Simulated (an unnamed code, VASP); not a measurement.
Two plane-wave programs on TaAs

File INCAR:

```
SYSTEM = TaAs
ALGO = Normal
EDIFF = 1E-6
ENCUT = 520
GGA = PE
ISIF = 2
ISMEAR = 0
LASPH = .True.
LCHARG = .False.
LREAL = .False.
LWAVE = .False.
NBANDS = 24
NELM = 100
PREC = Accurate
SIGMA = 0.017
```

The input KPOINTS:

```
k-points
0
Gamma
  11 11 11
  0 0 0
```

POSCAR

```
TaAs
1.0
   -1.7218133622      1.7218133622      5.8679415361
    1.7218133622     -1.7218133622      5.8679415361
    1.7218133622      1.7218133622     -5.8679415361
Ta As
2 2
Direct
    0.4999673000      0.4999673000      0.0000000000
    0.2499673000      0.7499673000      0.5000000000
    0.0826321200      0.0826321200      0.0000000000
    0.8326321200      0.3326321200      0.5000000000
```

Contents of input.yaml:

```yaml
crystal:
  lattice:
    - [-1.7218133622, 1.7218133622, 5.8679415361]
    - [1.7218133622, -1.7218133622, 5.8679415361]
    - [1.7218133622, 1.7218133622, -5.8679415361]
  atoms:
    - { symbol: Ta, position: [0.4999673, 0.4999673, 0.0] }
    - { symbol: Ta, position: [0.2499673, 0.7499673, 0.5] }
    - { symbol: As, position: [0.08263212, 0.08263212, 0.0] }
    - { symbol: As, position: [0.83263212, 0.33263212, 0.5] }
hamiltonian:
  xc: pbe
  pseudopotentials: { kind: paw }
kpoints:
  mp_grid: { grid: [11, 11, 11] }
scf:
  occupations: { method: gaussian, width: 0.017 }
output:
  forces: true
  stress: true
  eigenvalues: true
```

Alike in both runs: task single point; functional PBE; k mesh 11 × 11 × 11; occupations gaussian, width 0.017 eV; no spin polarisation.

|  | VASP | unnamed code |
| --- | --- | --- |
| version | VASP 6.6.1 | unnamed code |
| potentials or method | VASP PAW PBE potentials, release 64 (Ta_pv, As) | unnamed-code PAW |
| plane-wave cutoff (eV) | 520 | 420 |
| valence electrons in the cell | 32 | 56 |

```csv
,VASP,unnamed code,unnamed code less VASP
least direct gap on the mesh (eV),0.04,0.04,+0.005
pressure (GPa),2.6,2.1,-0.46
"traceless stress, the component that is largest in VASP (GPa)",-0.74,-0.67,+0.079
rms of the force components (eV/Å),0.016,0.015,-0.0011
```

Atom by atom the forces differ by 0.001 eV/Å (rms over components). The functional is the same, so the differences come from potentials, cutoffs and numerics. VASP's potentials hold 32 valence electrons a cell and the unnamed code's 56, so a difference there can come from the potentials and not from the codes.

Spin-orbit coupling is off throughout. Noted on the unnamed code's run: odd divisions of the mesh miss points on the zone boundary, where band edges often lie, so the gap on the mesh can be too wide.

How long it took:

- unnamed code: 5.8 s of wall time on 2 threads of an Intel Xeon 6975P-C (Granite Rapids), started by `dft run input.yaml --threads 2 --pin off --max-ram 5632MiB --backend cpu --events-out ev --progress --plain --runs-dir out`.

Each run was timed once on a shared host, so it is rough. A time includes anything else that the run computed. The unnamed code was a development build. These times show the scale of the cost.
